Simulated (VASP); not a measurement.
Write the native input for VASP 6.6.1 that does the following.

| Quantity | Value |
| --- | --- |
| Task | single point |
| Functional | PBE |
| Potentials or basis | VASP PAW PBE potentials, release 64 (Nb_sv, Ag, Te) |
| Cutoff | 500 eV |
| k mesh | 3 × 3 × 3 |
| Occupations | gaussian, width 0.2 eV |
| Spin | no spin polarisation |
| Dipole correction | no |
| Further INCAR settings | ALGO = Normal; EDIFF = 1e-06; NBANDS = 41 |

The structure of NbAg3Te3 lies in POSCAR:

```
NbAg3Te3
1.0
    5.8335829969      0.0000000000      0.0000000000
    0.0000000000      5.8335829969      0.0000000000
    0.0000000000      0.0000000000      5.8335829969
Nb Ag Te
1 3 3
Direct
    0.5000000000      0.5000000000      0.5000000000
    0.5000000000      0.0000000000      0.0000000000
    0.0000000000      0.5000000000      0.0000000000
    0.0000000000      0.0000000000      0.5000000000
    0.5000000000      0.5000000000      0.0000000000
    0.0000000000      0.5000000000      0.5000000000
    0.5000000000      0.0000000000      0.5000000000
```

The cell was generated, and may not be a known phase.

These files were run (other wordings do the same):

INCAR

```
SYSTEM = NbAg3Te3
PREC = Accurate
ENCUT = 500
EDIFF = 1E-6
ISMEAR = 0
SIGMA = 0.2
LREAL = .FALSE.
LASPH = .TRUE.
NELM = 120
ALGO = Normal
ISIF = 2
LWAVE = .FALSE.
LCHARG = .TRUE.
GGA = PE
LELF = .TRUE.
LVHAR = .TRUE.
NBANDS = 41
GGA_COMPAT = .FALSE.
```

KPOINTS

```
regular mesh
0
G
  3 3 3
  0 0 0
```

Potentials or basis: VASP PAW PBE potentials, release 64 (Nb_sv, Ag, Te).

Launch:

```console
$ cat potpaw_PBE.64/Nb_sv/POTCAR potpaw_PBE.64/Ag/POTCAR potpaw_PBE.64/Te/POTCAR > POTCAR
$ mpirun -np 1 vasp_std > vasp.out
```

It gave:

The pressure is -0.2 GPa and the band gap on the k mesh is zero (bands 32 and 33 overlap by 0.59 eV).

Caveat: spin-orbit coupling is left out, which moves the levels of the heavy elements.

It took 64 s on 1 thread of Intel Xeon 8481C, on a shared host, peak memory 0.33 GiB.
